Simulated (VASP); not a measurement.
**B3C4: single point with PBE**

The system is B3C4.

```
B C
1.0
    -2.38533    2.38533    3.94158
     2.38533   -2.38533    3.94158
     2.38533    2.38533   -3.94158
B C
3 4
Direct
  0.50000 0.00000 0.50000
  0.00000 0.50000 0.50000
  0.50000 0.50000 0.00000
  0.27465 0.27466 0.54931
  0.72535 0.72534 0.45069
  0.27466 0.72535 0.00000
  0.72534 0.27465 0.00000
```

The cell was generated, and may not be a known phase.

```json
{
 "Program": "VASP 6.6.1",
 "Task": "single point",
 "Functional": "PBE",
 "Potentials or basis": "VASP PAW PBE potentials, release 64 (B, C)",
 "Cutoff": "600 eV",
 "k mesh": "5 × 5 × 5",
 "Occupations": "gaussian, width 0.2 eV",
 "Spin": "no spin polarisation",
 "Dipole correction": "no",
 "Further INCAR settings": "ALGO = Normal; EDIFF = 1e-06; NBANDS = 22"
}
```

* Pressure: 0.1 GPa
* Largest force: 0.027 eV/Å
* Band gap on the k mesh: zero (an odd number of electrons rules out a gap without spin polarisation)

Forces in eV/Å, atoms in the order of the input:
```
B    0.000  0.000  0.000
B    0.000  0.000  0.000
B    0.000  0.000  0.000
C   -0.019 -0.019  0.000
C    0.019  0.019  0.000
C    0.019 -0.019  0.000
C   -0.019  0.019  0.000
```

Stress tensor (GPa, compression positive):
```
0.17 0.00 0.00
0.00 0.17 0.00
0.00 0.00 0.05
```

Levels at points of the mesh, in eV from the Fermi level:
```csv
k point,band 9,band 10,band 11,band 12,band 13,band 14,band 15,band 16
"(0.00, 0.00, 0.00)",-4.37,-0.29,-0.29,0.05,0.05,1.35,2.85,3.55
```

It took 67 s on 1 thread of Intel Xeon 8481C, on a shared host, peak memory 0.26 GiB.

Caveat: an odd number of electrons without spin polarisation forces a metal; a magnetic or distorted state may lie lower.
